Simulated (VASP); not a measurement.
# TaC (Fm-3m) in VASP: further runs

Runs on TaC. Level: PBEsol. Tasks: single point.

Program: VASP 6.6.1. These are calculated values, not measurements. Logs are shortened: lines on timing, memory, paths and dates and some standing lists are left out, and cuts for length are marked.

## 1. The cell of the first run

It takes space group Fm-3m (No. 225, cubic). Conventional cell: a = 4.355 Å, b = 4.355 Å, c = 4.355 Å, α = 90.00°, β = 90.00°, γ = 90.00°. Within 2.9 Å of Ta (site symmetry m-3m) lie 6 C at 2.18 Å. Within 2.9 Å of C (site symmetry m-3m) lie 6 Ta at 2.18 Å.

## 2. Single point, PBEsol

INCAR

```
SYSTEM = TaC
  ALGO = Normal
  EDIFF = 1E-6
  ENCUT = 600
  GGA = PS
  GGA_COMPAT = .False.
  ISIF = 2
  ISMEAR = -1
  LASPH = .True.
  LCHARG = .True.
  LELF = .True.
  LREAL = .False.
  LVHAR = .True.
  LWAVE = .False.
  NBANDS = 14
  NELM = 120
  PREC = Accurate
  SIGMA = 0.05
```

KPOINTS

```
k-points
0
Gamma
  10 10 10
  0 0 0
```

POSCAR

```
TaC
1.0
    0.0000000000      2.1776199197      2.1776199197
    2.1776199197      0.0000000000      2.1776199197
    2.1776199197      2.1776199197      0.0000000000
Ta C
1 1
Direct
    0.0000000000      0.0000000000      0.0000000000
    0.5000000000      0.5000000000      0.5000000000
```

Potentials or basis: VASP PAW PBE potentials, release 64 (Ta_pv, C).

On the command line:

```console
$ cat potpaw_PBE.64/Ta_pv/POTCAR potpaw_PBE.64/C/POTCAR > POTCAR
$ mpirun -np 1 vasp_std > vasp.out
```

OUTCAR:

```text
SYSTEM = TaC
   EDIFF = 1E-6
   ENCUT = 600
   GGA = PS
   ISIF = 2
   ISMEAR = -1
   LASPH = .True.
   LREAL = .False.
   NELM = 120
   PREC = Accurate

 ion  position               nearest neighbor table
   1  0.000  0.000  0.000-   2 2.18   2 2.18   2 2.18   2 2.18   2 2.18   2 2.18
   2  0.500  0.500  0.500-   1 2.18   1 2.18   1 2.18   1 2.18   1 2.18   1 2.18

  LATTYP: Found a face centered cubic cell.
 ALAT       =     4.3552398394

  Lattice vectors:

 A1 = (   0.0000000000,   2.1776199197,   2.1776199197)
 A2 = (   2.1776199197,   0.0000000000,   2.1776199197)
 A3 = (   2.1776199197,   2.1776199197,   0.0000000000)

Analysis of symmetry for initial positions (statically):
=====================================================================
 Subroutine PRICEL returns:
 Original cell was already a primitive cell.

 Routine SETGRP: Setting up the symmetry group for a
 face centered cubic supercell.

 Subroutine GETGRP returns: Found 48 space group operations
 (whereof 48 operations were pure point group operations)
 out of a pool of 48 trial point group operations.

The static configuration has the point symmetry O_h .

Analysis of symmetry for dynamics (positions and initial velocities):
=====================================================================
 Subroutine PRICEL returns:
 Original cell was already a primitive cell.

 Routine SETGRP: Setting up the symmetry group for a
 face centered cubic supercell.

 Subroutine GETGRP returns: Found 48 space group operations
 (whereof 48 operations were pure point group operations)
 out of a pool of 48 trial point group operations.

The dynamic configuration has the point symmetry O_h .

 Subroutine INISYM returns: Found 48 space group operations
 (whereof 48 operations are pure point group operations),
 and found     1 'primitive' translations

----------------------------------------------------------------------------------------

                                     Primitive cell

  volume of cell :      20.6527

  direct lattice vectors                    reciprocal lattice vectors
     0.000000000  2.177619920  2.177619920    -0.229608480  0.229608480  0.229608480
     2.177619920  0.000000000  2.177619920     0.229608480 -0.229608480  0.229608480
     2.177619920  2.177619920  0.000000000     0.229608480  0.229608480 -0.229608480

  length of vectors
     3.079619624  3.079619624  3.079619624     0.397693553  0.397693553  0.397693553

  position of ions in fractional coordinates (direct lattice)
     0.000000000  0.000000000  0.000000000
     0.500000000  0.500000000  0.500000000

  ion indices of the primitive-cell ions
   primitive index   ion index
                 1           1
                 2           2

----------------------------------------------------------------------------------------

 KPOINTS: k-points

Automatic generation of k-mesh.
 Grid dimensions read from file:
 generate k-points for:   10   10   10

 Generating k-lattice:

  Cartesian coordinates                     Fractional coordinates (reciprocal lattice)
    -0.022960848  0.022960848  0.022960848     0.100000000  0.000000000  0.000000000
     0.022960848 -0.022960848  0.022960848     0.000000000  0.100000000  0.000000000
     0.022960848  0.022960848 -0.022960848     0.000000000  0.000000000  0.100000000

  Length of vectors
     0.039769355  0.039769355  0.039769355

  Shift w.r.t. Gamma in fractional coordinates (k-lattice)
     0.000000000  0.000000000  0.000000000

 Subroutine IBZKPT returns following result:
 ===========================================

 Found     47 irreducible k-points:

 Following reciprocal coordinates:
            Coordinates               Weight
  0.000000  0.000000  0.000000      1.000000
  0.100000  0.000000  0.000000      8.000000
  0.200000  0.000000  0.000000      8.000000
  0.300000  0.000000  0.000000      8.000000
  0.400000  0.000000  0.000000      8.000000
  0.500000  0.000000  0.000000      4.000000
[... 16 lines left out ...]
  0.300000  0.300000  0.000000      6.000000
  0.400000  0.300000  0.000000     24.000000
 [... further k-points ...]
   k-points           NKPTS =     47   k-points in BZ     NKDIM =     47   number of bands    NBANDS=     14
   number of dos      NEDOS =    301   number of ions     NIONS =      2
   total plane-waves  NPLWV =  21952
   dimension x,y,z NGX =    28 NGY =   28 NGZ =   28
   dimension x,y,z NGXF=    56 NGYF=   56 NGZF=   56
   ions per type =               1   1
   NGX,Y,Z   is equivalent  to a cutoff of  15.12, 15.12, 15.12 a.u.
   NGXF,Y,Z  is equivalent  to a cutoff of  30.23, 30.23, 30.23 a.u.
 SYSTEM =  TaC
   PREC   = accura    normal or accurate (medium, high low for compatibility)
   ISTART =      0    job   : 0-new  1-cont  2-samecut
   ICHARG =      2    charge: 1-file 2-atom 10-const
   ISPIN  =      1    spin polarized calculation?
   LNONCOLLINEAR =      F non collinear calculations
   LSORBIT =      F    spin-orbit coupling
   LASPH  =      T    aspherical Exc in radial PAW
   ENCUT  =  600.0 eV  44.10 Ry    6.64 a.u.   6.15  6.15  6.15*2*pi/ulx,y,z
   NELM   =    120;   NELMIN=  2; NELMDL= -5     # of ELM steps
   EDIFF  = 0.1E-05   stopping-criterion for ELM
   LREAL  =      F    real-space projection
   EDIFFG = 0.1E-04   stopping-criterion for IOM
   NSW    =      0    number of steps for IOM
   IBRION =     -1    ionic relax: 0-MD 1-quasi-New 2-CG
   NFREE  =      0    steps in history (QN), initial steepest desc. (CG)
   ISIF   =      2    stress and relaxation
   ISYM   =      2    0-nonsym 1-usesym 2-fastsym
   POTIM  = 0.5000    time-step for ionic-motion
   TEBEG  =    0.0;   TEEND  =   0.0 temperature during run
   PSTRESS=    0.0 pullay stress
   NELECT =      15.0000    total number of electrons
   NUPDOWN=      -1.0000    fix difference up-down
   EMIN   =  10.00;   EMAX   =-10.00  energy-range for DOS
   EFERMI =   0.00;   METHOD = LEGACY
   ISMEAR =    -1;   SIGMA  =   0.05  broadening in eV -4-tet -1-fermi 0-gaus
   EFERMI_NEDOS =   21; number of points for ismear=-14 and -15
   IALGO  =     38    algorithm
   IMIX   =      4    mixing-type and parameters
     AMIX     =   0.40;   BMIX     =  1.00
     AMIX_MAG =   1.60;   BMIX_MAG =  1.00
  volume/ion in A,a.u.               =      10.33        69.69
  Fermi-wavevector in a.u.,A,eV,Ry     =   1.471566  2.780857 29.463517  2.165507
  Thomas-Fermi vector in A             =   2.586687
   LORBIT       =      0    0 simple, 1 ext, 2 COOP (PROOUT), +10 PAW based schemes
   GGA     = PS    functional components
   LHFCALC =     F    Hartree Fock is set to
   AEXX    =    0.0000 exact exchange contribution
   IVDW    =     0    specifies the selected vdW correction
   LEPSILON=     F    determine dielectric tensor
   LRPA    =     F    only Hartree local field effects (RPA)
 non-spin polarized calculation
  energy-cutoff  :      600.00
  volume of cell :       20.65
 maximum number of plane-waves:       701
 NGX is ok and might be reduce to    28
   NGX = 13   NGY = 13   NGZ = 13

 number of electron      15.0000001 magnetization

 Free energy of the ion-electron system (eV)
  ---------------------------------------------------
  ext. energy  EPLUGINS =         0.00000000
  ---------------------------------------------------
  free energy    TOTEN  =       -23.44625038 eV

  energy without entropy =      -23.44424015  energy(sigma->0) =      -23.44524526

 E-fermi :   8.8597     XC(G=0): -13.6852

 val. band max:        8.8196531785   @ k =   0.2000   0.0000   0.0000
 cond. band min:       9.0630099453   @ k =  -0.4000   0.3000   0.0000
 fundamental gap:      0.2433567668
 Fermi energy:         8.8597315692

 k-point     1 :       0.0000    0.0000    0.0000
  band No.  band energies     occupation
      1     -25.8422      2.00000
      2     -25.8422      2.00000
      3     -25.8422      2.00000
      4      -6.3230      2.00000
      5       7.4516      2.00000
      6       7.4516      2.00000
      7       7.4516      2.00000
      8       8.4642      1.99927
      9       8.4642      1.99927
     10       8.4642      1.99927
     11       9.6606      0.00000
     12       9.6606      0.00000
     13      16.3817      0.00000
     14      19.0252      0.00000

 k-point     2 :       0.1000    0.0000    0.0000
  band No.  band energies     occupation
      1     -25.9378      2.00000
      2     -25.8513      2.00000
      3     -25.8513      2.00000
      4      -6.0098      2.00000
      5       6.2271      2.00000
      6       6.7011      2.00000
      7       6.7011      2.00000
      8       8.0606      2.00000
      9       8.0606      2.00000
     10       9.1201      0.01089
     11      11.4269      0.00000
     12      11.4269      0.00000
     13      16.8907      0.00000
     14      19.7982      0.00000

 k-point     3 :       0.2000    0.0000    0.0000
  band No.  band energies     occupation
      1     -26.1805      2.00000
      2     -25.8752      2.00000
      3     -25.8752      2.00000
      4      -5.1390      2.00000
      5       4.3893      2.00000
      6       5.1922      2.00000
      7       5.1922      2.00000
      8       8.8197      1.38062
      9       8.8197      1.38062
     10       9.7362      0.00000
     11      13.9338      0.00000
     12      13.9338      0.00000
     13      17.9363      0.00000
     14      21.6358      0.00000
[... 324 lines left out ...]
 k-point    23 :       0.3000    0.3000    0.0000
  band No.  band energies     occupation
      1     -26.4066      2.00000
      2     -26.0543      2.00000
      3     -26.0543      2.00000
      4      -4.0863      2.00000
      5       2.4999      2.00000
      6       4.8766      2.00000
      7       6.5355      2.00000
      8       6.5355      2.00000
      9      10.9799      0.00000
     10      13.0865      0.00000
     11      13.0865      0.00000
     12      16.0055      0.00000
     13      21.4039      0.00000
     14      22.1745      0.00000

 k-point    24 :       0.4000    0.3000    0.0000
  band No.  band energies     occupation
      1     -26.5228      2.00000
      2     -26.1169      2.00000
      3     -26.0881      2.00000
      4      -3.8168      2.00000
      5       2.6949      2.00000
      6       4.2519      2.00000
      7       6.1402      2.00000
      8       7.0405      2.00000
      9      11.9748      0.00000
     10      13.3825      0.00000
     11      13.6130      0.00000
     12      17.0173      0.00000
     13      20.2530      0.00000
     14      21.7090      0.00000

 [... further k-points ...]

------------------------ aborting loop because EDIFF is reached ----------------------------------------

  FORCE on cell =-STRESS in cart. coord.  units (eV):
  Direction    XX          YY          ZZ          XY          YZ          ZX
  --------------------------------------------------------------------------------------
  -------------------------------------------------------------------------------------
  Total        3.0065267      3.0065267      3.0065267     -0.0000000     -0.0000000     -0.0000000
  in kB      233.2380510    233.2380510    233.2380510     -0.0000000     -0.0000000     -0.0000000
  external PRESSURE =     233.2380510 kB  Pullay stress =       0.0000000 kB

 VOLUME and BASIS-vectors are now :
 -----------------------------------------------------------------------------
  energy-cutoff  :      600.00
  volume of cell :       20.65
      direct lattice vectors                 reciprocal lattice vectors
     0.000000000  2.177619920  2.177619920    -0.229608480  0.229608480  0.229608480
     2.177619920  0.000000000  2.177619920     0.229608480 -0.229608480  0.229608480
     2.177619920  2.177619920  0.000000000     0.229608480  0.229608480 -0.229608480

 POSITION                                       TOTAL-FORCE (eV/Angst)
 -----------------------------------------------------------------------------------
      0.00000      0.00000      0.00000         0.000000      0.000000      0.000000
      2.17762      2.17762      2.17762         0.000000      0.000000     -0.000000
 -----------------------------------------------------------------------------------
    total drift:                                0.000000      0.000000      0.000000

  FREE ENERGIE OF THE ION-ELECTRON SYSTEM (eV)
  ---------------------------------------------------
  free  energy   TOTEN  =       -23.4462503802 eV

  energy  without entropy=      -23.4442401491  energy(sigma->0) =      -23.44524526
```

Wall time 25 s (1 thread of AMD EPYC 7R13 (Zen 3), shared host); peak memory 0.14 GiB.

Results:

```yaml
Free_energy: -23.4463 eV
Pressure: 23.3 GPa
Band_gap_on_the_k_mesh: zero (an odd number of electrons rules out a gap without spin polarisation)
```

Caveat: the cell stands under pressure; the PAW data sets were made with another functional, which shifts forces and pressure a little; spin-orbit coupling is left out, which moves the levels of the heavy elements; an odd number of electrons without spin polarisation forces a metal; a magnetic or distorted state may lie lower.

## 3. Single point, PBEsol

This run uses another cell than the first one, of 10.55 Å³/atom.

INCAR

```
ALGO     = Normal         # electronic algorithm
EDIFF    = 1E-6           # SCF threshold, eV
ENCUT    = 600            # plane-wave cutoff, eV
GGA      = PS             # functional
GGA_COMPAT= F            
ISIF     = 2              # what is computed and relaxed
ISMEAR   = -1             # smearing method
LASPH    = T              # aspherical terms in the spheres
LCHARG   = F              # write CHGCAR
LREAL    = F              # projectors in reciprocal space
LWAVE    = F              # write WAVECAR
NBANDS   = 14             # bands
NELM     = 120            # most SCF steps
PREC     = Accurate       # precision mode
SIGMA    = 0.05           # smearing width, eV
```

KPOINTS

```
k-points
0
Gamma
  10 10 10
```

POSCAR

```
TaC
1.0
    0.0000000000      2.1929557765      2.1929557765
    2.1929557765      0.0000000000      2.1929557765
    2.1929557765      2.1929557765      0.0000000000
Ta C
1 1
Direct
    0.0000000000      0.0000000000      0.0000000000
    0.5000000000      0.5000000000      0.5000000000
```

Potentials or basis: VASP PAW PBE potentials, release 64 (Ta_pv, C).

On the command line:

```console
$ cat potpaw_PBE.64/Ta_pv/POTCAR potpaw_PBE.64/C/POTCAR > POTCAR
$ mpirun -np 1 vasp_std > vasp.out
```

OUTCAR:

```text
EDIFF = 1E-6
   ENCUT = 600
   GGA = PS
   ISIF = 2
   ISMEAR = -1
   LASPH = T
   LREAL = F
   NELM = 120
   PREC = Accurate

 ion  position               nearest neighbor table
   1  0.000  0.000  0.000-   2 2.19   2 2.19   2 2.19   2 2.19   2 2.19   2 2.19
   2  0.500  0.500  0.500-   1 2.19   1 2.19   1 2.19   1 2.19   1 2.19   1 2.19

  LATTYP: Found a face centered cubic cell.
 ALAT       =     4.3859115530

  Lattice vectors:

[... 592 lines left out ...]

 [... further k-points ...]

------------------------ aborting loop because EDIFF is reached ----------------------------------------

  FORCE on cell =-STRESS in cart. coord.  units (eV):
  Direction    XX          YY          ZZ          XY          YZ          ZX
  --------------------------------------------------------------------------------------
  -------------------------------------------------------------------------------------
  Total        1.8987899      1.8987899      1.8987899     -0.0000000      0.0000000      0.0000000
  in kB      144.2340743    144.2340743    144.2340743     -0.0000000      0.0000000      0.0000000
  external PRESSURE =     144.2340743 kB  Pullay stress =       0.0000000 kB

 VOLUME and BASIS-vectors are now :
 -----------------------------------------------------------------------------
  energy-cutoff  :      600.00
  volume of cell :       21.09
      direct lattice vectors                 reciprocal lattice vectors
     0.000000000  2.192955776  2.192955776    -0.228002774  0.228002774  0.228002774
     2.192955776  0.000000000  2.192955776     0.228002774 -0.228002774  0.228002774
     2.192955776  2.192955776  0.000000000     0.228002774  0.228002774 -0.228002774

 POSITION                                       TOTAL-FORCE (eV/Angst)
 -----------------------------------------------------------------------------------
      0.00000      0.00000      0.00000         0.000000      0.000000      0.000000
      2.19296      2.19296      2.19296        -0.000000     -0.000000     -0.000000
 -----------------------------------------------------------------------------------
    total drift:                                0.000000      0.000000      0.000000

  FREE ENERGIE OF THE ION-ELECTRON SYSTEM (eV)
  ---------------------------------------------------
  free  energy   TOTEN  =       -23.4982538288 eV

  energy  without entropy=      -23.4961502725  energy(sigma->0) =      -23.49720205
```

OSZICAR:

```text
N       E                     dE             d eps       ncg     rms          rms(c)
DAV:   1     0.879768673128E+02    0.87977E+02   -0.86461E+03  1316   0.119E+03
DAV:   2    -0.239289672524E+02   -0.11191E+03   -0.10671E+03  1580   0.311E+02
DAV:   3    -0.267168443667E+02   -0.27879E+01   -0.27682E+01  1634   0.437E+01
DAV:   4    -0.267324490106E+02   -0.15605E-01   -0.15600E-01  1460   0.356E+00
DAV:   5    -0.267325395831E+02   -0.90573E-04   -0.90572E-04  1636   0.246E-01    0.271E+01
DAV:   6    -0.235541113231E+02    0.31784E+01   -0.64280E+00  1536   0.241E+01    0.103E+01
DAV:   7    -0.235311515435E+02    0.22960E-01   -0.47313E-01  1736   0.479E+00    0.656E+00
DAV:   8    -0.235044516897E+02    0.26700E-01   -0.95722E-02  1568   0.221E+00    0.144E+00
DAV:   9    -0.234982928397E+02    0.61588E-02   -0.13404E-02  1520   0.745E-01    0.112E-01
DAV:  10    -0.234982653643E+02    0.27475E-04   -0.74415E-04  1742   0.300E-01    0.389E-02
DAV:  11    -0.234982542853E+02    0.11079E-04   -0.29076E-05  1454   0.564E-02    0.716E-03
DAV:  12    -0.234982538288E+02    0.45653E-06   -0.24374E-06  1542   0.144E-02
   1 F= -.23498254E+02 E0= -.23497202E+02  d E =-.210356E-02
```

Wall time 26 s (1 thread of AMD EPYC 7R13 (Zen 3), shared host); peak memory 0.14 GiB.

What came out:

```
Free energy            : -23.4983 eV
Pressure               : 14.4 GPa
Band gap on the k mesh : zero (an odd number of electrons rules out a gap without spin polarisation)
```

Caveat: the cell stands under pressure; the PAW data sets were made with another functional, which shifts forces and pressure a little; spin-orbit coupling is left out, which moves the levels of the heavy elements; an odd number of electrons without spin polarisation forces a metal; a magnetic or distorted state may lie lower.

(Continued in part 2 of 2.)

The gap in the log of VASP goes by the Fermi energy; the results here count the filled bands.